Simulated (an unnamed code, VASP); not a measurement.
Two plane-wave programs on MgO

File POSCAR:

```
MgO
1.0
    0.0000000000      2.0391023930      2.1440878316
    2.0391023930      0.0000000000      2.1440878316
    2.0391023930      2.0391023930      0.0000000000
Mg O
1 1
Direct
    0.0000000000      0.0000000000      0.0000000000
    0.5000000000      0.5000000000      0.5000000000
```

Contents of INCAR.step1:

```
SYSTEM = MgO
PREC     = Accurate       ! precision mode
ENCUT    = 920            ! plane-wave cutoff, eV
ISMEAR   = 0              ! smearing method
SIGMA    = 0.01           ! smearing width, eV
LREAL    = .False.        ! projectors in reciprocal space
LASPH    = .True.         ! aspherical terms in the spheres
NELM     = 120            ! most SCF steps
NBANDS   = 15             ! bands
GGA      = PE             ! functional
ALGO     = Normal         ! electronic algorithm
EDIFF    = 1E-5           ! SCF threshold, eV
LWAVE    = .True.         ! write WAVECAR
LCHARG   = .False.        ! write CHGCAR
GGA_COMPAT= .False.
```

The input INCAR.step2:

```
SYSTEM = MgO
PREC     = Accurate       ! precision mode
ENCUT    = 920            ! plane-wave cutoff, eV
EDIFF    = 1E-6           ! SCF threshold, eV
ISMEAR   = 0              ! smearing method
SIGMA    = 0.01           ! smearing width, eV
LREAL    = .False.        ! projectors in reciprocal space
LASPH    = .True.         ! aspherical terms in the spheres
NELM     = 120            ! most SCF steps
ALGO     = Normal         ! electronic algorithm
ISIF     = 2              ! what is computed and relaxed
LWAVE    = .False.        ! write WAVECAR
LCHARG   = .False.        ! write CHGCAR
METAGGA  = R2SCAN         ! meta-GGA
LMIXTAU  = .True.       
NBANDS   = 15             ! bands
ISTART   = 1            
GGA_COMPAT= .False.
```

KPOINTS

```
Automatic mesh
0
Gamma
  10 10 10
  0 0 0
```

Input for the unnamed code:

```yaml
crystal:
  lattice:
    - [0.0, 2.039102393, 2.1440878316]
    - [2.039102393, 0.0, 2.1440878316]
    - [2.039102393, 2.039102393, 0.0]
  atoms:
    - { symbol: Mg, position: [0.0, 0.0, 0.0] }
    - { symbol: O, position: [0.5, 0.5, 0.5] }
kpoints:
  mp_grid: { grid: [10, 10, 10] }
  band_path:
    path:
      - [0.0, 0.0, 0.0]
      - [0.5, 0.0, 0.5]
      - [0.625, 0.25, 0.625]
      - [0.375, 0.375, 0.75]
      - [0.5, 0.5, 0.5]
      - [0.5, 0.25, 0.75]
    npoints: 1
hamiltonian:
  xc: r2scan
scf:
  occupations: { method: fixed }
  n_extra_bands: 4
output:
  forces: true
  stress: true
  eigenvalues: true
  write_density: true
  write_potential: true
  elf: true
  volumetric_format: npy
```

Change from the starting cell: epitaxial_xy strain -3.0%.

Alike in both runs: task single point; functional r2SCAN; k mesh 10 × 10 × 10; no spin polarisation.

|  | VASP | unnamed code |
| --- | --- | --- |
| version | VASP 6.6.1 | unnamed code |
| potentials or method | VASP PAW PBE potentials, release 64 (Mg_sv, O) | plane waves, PAW |
| plane-wave cutoff (eV) | 920 | 500 |
| occupations | gaussian, width 0.01 eV | fixed |
| valence electrons in the cell | 16 | 16 |

|  | VASP | unnamed code | unnamed code less VASP |
| --- | --- | --- | --- |
| gap on the k mesh at the Fermi level (eV) | 6.05 | 6.04 | -0.014 |
| pressure (GPa) | 9.0 | 8.4 | -0.61 |
| traceless stress, the component that is largest in VASP (GPa) | -8.65 | -8.44 | +0.212 |

VASP's potentials were made for PBE, not for r2SCAN.

Time and hardware:

- unnamed code: 1.5 s of wall time on 2 threads of an AMD EPYC 7R13 (Zen 3), started by `dft run input.yaml --threads 2 --pin off --max-ram 20275MiB --backend cpu --events-out ev --progress --plain --runs-dir out`.

Each time is that of a single run on a host shared with other jobs, which can slow it. A time includes anything else that the run computed. The unnamed code was a development build.
